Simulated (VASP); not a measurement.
Runs of VASP 6.6.1 on CoO. The structure is that of space group F-43m (No. 216), or close to it. The cells are those of the table. 

```tsv
cell	gap on the mesh (eV)	pressure (GPa)	moment (μB)
a = 3.264, b = 5.602, c = 6.484 Å, angles 30.2, 59.8, 54.4°, 4 atoms	-	-7.8	0.00
a = 3.210, b = 5.468, c = 6.340 Å, angles 30.4, 59.6, 54.1°, 4 atoms	none	-0.9	0.00
a = 3.239, b = 5.540, c = 6.418 Å, angles 30.3, 59.7, 54.2°, 4 atoms	none	(a)	0.00
a = 3.293, b = 5.657, c = 6.546 Å, angles 30.2, 59.8, 54.4°, 4 atoms	-	-10.4	0.00
a = 3.204, b = 5.564, c = 6.421 Å, angles 29.9, 60.1, 54.8°, 4 atoms	none	(b)	0.00
```

Alike in all rows: task single point; level PBE; potentials or basis VASP PAW PBE potentials, release 64 (Co, O); spin collinear, antiferromagnetic start; k mesh 12 × 12 × 6; cutoff (eV) 520; smearing gaussian 0.05 eV.

Q: Estimate the missing entries.

A: (a) -4.8; (b) -3.6.

Caveats: semilocal functionals often make such compounds metallic where correlation or magnetic order opens a gap, which also shifts bond lengths.

A gap of «none» marks levels without a gap at the run's occupations.

Timing: 5 timed runs behind this (PBE single point; inputs of 4 atoms) needed 3.3 to 7.8 min of wall time each (median 4.1 min), on one MPI rank of various AMD EPYC and Intel Xeon processors. Launch command: `mpirun -np 1 vasp_std > vasp.out`. The hosts were shared, so the times are rough.
